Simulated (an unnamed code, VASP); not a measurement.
# VO2: VASP beside the unnamed code

```xyz
6
Lattice="4.5956 0.0000 0.0000 0.0000 4.5956 0.0000 0.0000 0.0000 3.1042" Properties=species:S:1:pos:R:3 pbc="T T T"
V     2.2978    2.2978    1.5521
V     0.0000    0.0000    0.0000
O     0.9208    3.6748    1.5521
O     3.6748    0.9208    1.5521
O     3.2186    3.2186    0.0000
O     1.3770    1.3770    0.0000
```

Alike in both runs: task single point; functional PBE exchange alone; k mesh 6 × 6 × 9; occupations fermi-dirac, width 0.05 eV; collinear spin.

|  | VASP | unnamed code |
| --- | --- | --- |
| version | VASP 6.6.1 | unnamed code |
| potentials or method | VASP PAW PBE potentials, release 64 (V_sv, O) | unnamed-code PAW |
| plane-wave cutoff (eV) | 600 | 420 |
| valence electrons in the cell | 50 | 50 |

```csv
,VASP,unnamed code,unnamed code less VASP
gap on the k mesh at the Fermi level (eV),none,none,-
pressure (GPa),0.0,-0.5,-0.50
"traceless stress, the component that is largest in VASP (GPa)",-7.91,-7.86,+0.047
rms of the force components (eV/Å),0.075,0.069,-0.0061
net moment per atom (μB),0.33,0.33,0.000
size of the moment on the site where the two differ most (μB),1.18,0.95,-0.234
```

VASP's potentials were made for PBE, not for PBE exchange alone. Site moments also hang on the region over which each program counts them. Atom by atom the forces differ by 0.006 eV/Å (rms over components). A gap of «none» marks a metal or a gap that the smearing closes. The functional is the same, so the differences come from potentials, cutoffs and numerics.

Time and hardware:

|  | VASP | unnamed code |
| --- | --- | --- |
| wall time | not given | 12 s |
| run on | 1 core | 2 threads |
| processor | virtual AMD Turin | Arm Neoverse V2 |
| launch command | `mpirun -np 1 vasp_std > vasp.out` | `dft run input.yaml --threads 2 --pin off --max-ram 5120MiB --backend cpu --events-out ev --progress --plain --runs-dir out` |

Each run was timed once on a shared host, so it is rough. A time includes anything else that the run computed. The unnamed code was a development build. These times show the scale of the cost.
